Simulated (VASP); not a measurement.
The system is Ga.

```
Ga
1.0
     0.00000    2.97961    2.97961
     2.97961    0.00000    2.97961
     2.97961    2.97961    0.00000
Ga
2
Direct
  0.12500 0.12500 0.12500
  0.87500 0.87500 0.87500
```

This isn't the form of Ga at room conditions, which is orthorhombic.

```yaml
Program: VASP 6.6.1
Task: relaxation of cell and atoms
Functional: PBEsol
Potentials_or_basis: VASP PAW PBE potentials, release 64 (Ga_d)
Cutoff: 500 eV
k_mesh: 9 × 9 × 9
Occupations: fermi-dirac, width 0.1 eV
Spin: no spin polarisation
```

At the start: pressure -3.4 GPa; volume 26.45 Å³/atom.

**Question.** Where does the relaxation end?

**Answer.** Over 4 steps the energy falls by 30.4 meV/atom and the volume is 23.86 Å³/atom (-9.8 %); space group Fd-3m (No. 227, to 0.1 Å) before and after.

Step by step:
```tsv
step	energy change (eV)	largest force (eV/Å)	pressure (GPa)	volume (Å³)
1	0.0000	0.0000	-3.44	52.91
2	-0.0584	0.0000	-0.77	48.68
3	-0.0607	0.0000	-0.07	47.81
4	-0.0607	0.0000	0.03	47.71
```

Final structure:
```
Ga
1.0
     0.00000    2.87873    2.87873
     2.87873    0.00000    2.87873
     2.87873    2.87873    0.00000
Ga
2
Direct
  0.12500 0.12500 0.12500
  0.87500 0.87500 0.87500
```

Caveat: the PAW data sets were made with another functional, which shifts forces and pressure a little.

The PBEsol cell relaxation behind this (2 atoms in its input) took 54 s (wall time) on one MPI rank of Intel Xeon 8481C. Launch command: `mpirun -np 1 vasp_std > vasp.out`. The host was shared with other jobs, which can slow a run.
